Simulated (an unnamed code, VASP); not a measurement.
One calculation of Si, two programs

```
Si
1.0
     2.59961    0.00000    0.00000
    -1.29980    2.25133    0.00000
     0.00000    0.00000    4.55316
Si
2
Direct
  0.33333 0.66667 0.25000
  0.66667 0.33333 0.75000
```

Change from the starting cell: strain -0.015 along x and y, +0.000 along z, atoms carried along.

Alike in both runs: task single point; functional r2SCAN; k mesh 24 × 24 × 14; occupations gaussian, width 0.15 eV; no spin polarisation.

|  | VASP | unnamed code |
| --- | --- | --- |
| version | VASP 6.6.1 | unnamed code |
| potentials or method | VASP PAW PBE potentials, release 64 (Si) | scalar-relativistic, plane waves, PAW |
| plane-wave cutoff (eV) | 520 | 500 |
| valence electrons in the cell | 8 | 8 |

|  | VASP | unnamed code | unnamed code less VASP |
| --- | --- | --- | --- |
| gap on the k mesh at the Fermi level (eV) | none | none | - |
| pressure (GPa) | 3.1 | 3.0 | -0.05 |
| traceless stress, the component that is largest in VASP (GPa) | -2.21 | -2.25 | -0.044 |

VASP's potentials were made for PBE, not for r2SCAN. A gap of «none» marks a metal or a gap that the smearing closes.

Cost of the runs:

- unnamed code: 2.1 s of wall time on 2 threads of an AMD EPYC 9R45 (Zen 5), started by `dft run input.yaml --threads 2 --pin off --max-ram 5120MiB --backend cpu --events-out ev --progress --plain --runs-dir out`.

Each run was timed once on a host shared with other jobs, which can slow it. A run may also have computed things that aren't shown. The unnamed code was a development build.
